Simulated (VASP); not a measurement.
A run of VASP 6.6.1 is set up as follows.

The input INCAR:

```
SYSTEM = HfB
PREC = Accurate
ENCUT = 500
EDIFF = 1E-8
ISMEAR = -1
SIGMA = 0.05
LREAL = .False.
LASPH = .True.
NELM = 120
ALGO = Normal
ISIF = 3
LWAVE = .False.
LCHARG = .False.
GGA = PE
IBRION = 6
NFREE = 2
POTIM = 0.015
NSW = 1
GGA_COMPAT = .False.
```

KPOINTS

```
regular mesh
0
Gamma
  7 7 7
  0 0 0
```

The input POSCAR:

```
HfB
1.0
    0.0000000000      2.3100000000      2.3100000000
    2.3100000000      0.0000000000      2.3100000000
    2.3100000000      2.3100000000      0.0000000000
Hf B
1 1
Direct
    0.5000000000      0.5000000000      0.5000000000
    0.0000000000      0.0000000000      0.0000000000
```

Potentials or basis: VASP PAW PBE potentials, release 64 (Hf_pv, B).

Command:

```sh
$ cat potpaw_PBE.64/Hf_pv/POTCAR potpaw_PBE.64/B/POTCAR > POTCAR
$ mpirun -np 1 vasp_std > vasp.out
```

(1) Estimate the elastic constants C11, C12, C44.

(2) What does it give for the Voigt bulk modulus?

(3) What does it give for the highest phonon frequency at Γ?

Answers

(1) 622, 110, 29 GPa.

(2) 281 GPa.

(3) 533 cm⁻¹.

Note on the elastic constants: the cell is under a pressure of 30.5 GPa, the mean of the first three numbers on the first "in kB" line of OUTCAR. By convention, VASP's IBRION = 6 tables give the curvature of the energy in logarithmic strain, while the moduli and stability follow from the slopes of stress against strain. In a stressed cell the two differ by the pressure in the nine constants of the upper-left block (C11, C12, …, C33). So 30.5 GPa was added to those nine, and the others, such as C44, are unchanged. That makes C11 622 GPa in place of 592, and the Voigt bulk modulus 281 GPa in place of 250.

Caveat: the cell is under stress, which shifts elastic constants.

Time and hardware: the PBE elastic-constant run behind this (2 atoms in its input) took 2.4 min (wall time) on one MPI rank of Intel Xeon 8481C. The host was shared, so the time is rough.
